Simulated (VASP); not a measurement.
Write the native input for VASP 6.6.1 that does the following.

| Quantity | Value |
| --- | --- |
| Task | relaxation of cell and atoms |
| Functional | revPBE |
| Dispersion | D3(BJ) |
| Potentials or basis | VASP PAW PBE potentials, release 64 (Ta_pv) |
| Cutoff | 500 eV |
| k mesh | 12 × 12 × 12 |
| Occupations | fermi-dirac, width 0.1 eV |
| Spin | no spin polarisation |
| Dipole correction | no |
| Further INCAR settings | ALGO = Normal; EDIFF = 1e-07; IBRION = 2; EDIFFG = -0.02; NSW = 80; ISIF = 3 |

The structure of Ta lies in POSCAR:

```
Ta
1.0
   -1.6512800000      1.6512800000      1.6512800000
    1.6512800000     -1.6512800000      1.6512800000
    1.6512800000      1.6512800000     -1.6512800000
Ta
1
Direct
    0.0000000000      0.0000000000      0.0000000000
```

One way to write it, as run:

INCAR

```
SYSTEM = Ta
PREC = Accurate ; ENCUT = 500
EDIFF = 1E-7 ; ISMEAR = -1
SIGMA = 0.1 ; LREAL = .FALSE.
LASPH = .TRUE. ; NELM = 120
ALGO = Normal ; ISIF = 3
LWAVE = .FALSE. ; LCHARG = .FALSE.
GGA = RE ; IVDW = 12
IBRION = 2 ; NSW = 80
EDIFFG = -0.02 ; GGA_COMPAT = .FALSE.
NELMIN = 4
```

KPOINTS

```
regular mesh
0
G
  12 12 12
  0 0 0
```

Potentials or basis: VASP PAW PBE potentials, release 64 (Ta_pv).

Launch:

```sh
$ cat potpaw_PBE.64/Ta_pv/POTCAR > POTCAR
$ mpirun -np 1 vasp_std > vasp.out
```

Results of the run:

* Relaxed volume: 17.54 Å³/atom
* Relaxed cell: a = 2.835 Å, b = 2.835 Å, c = 2.835 Å, α = 109.47°, β = 109.47°, γ = 109.47°
* Space group after relaxing (to 0.1 Å): Im-3m (No. 229)
* Energy gained by relaxing: 8.1 meV/atom
* Ionic steps: 3
* Pressure after relaxing: -0.1 GPa
* Band gap on the k mesh: zero (an odd number of electrons rules out a gap without spin polarisation)
* Dispersion energy per atom: -1.209 eV

Caveat: the dispersion term is far too large for a dense solid, which distorts pressure and volume; the PAW data sets were made with another functional, which shifts forces and pressure a little; spin-orbit coupling is left out, which moves the levels of the heavy elements.

It took 37 s on 1 thread of Intel Xeon 8259CL (shared host), peak memory 0.16 GiB.
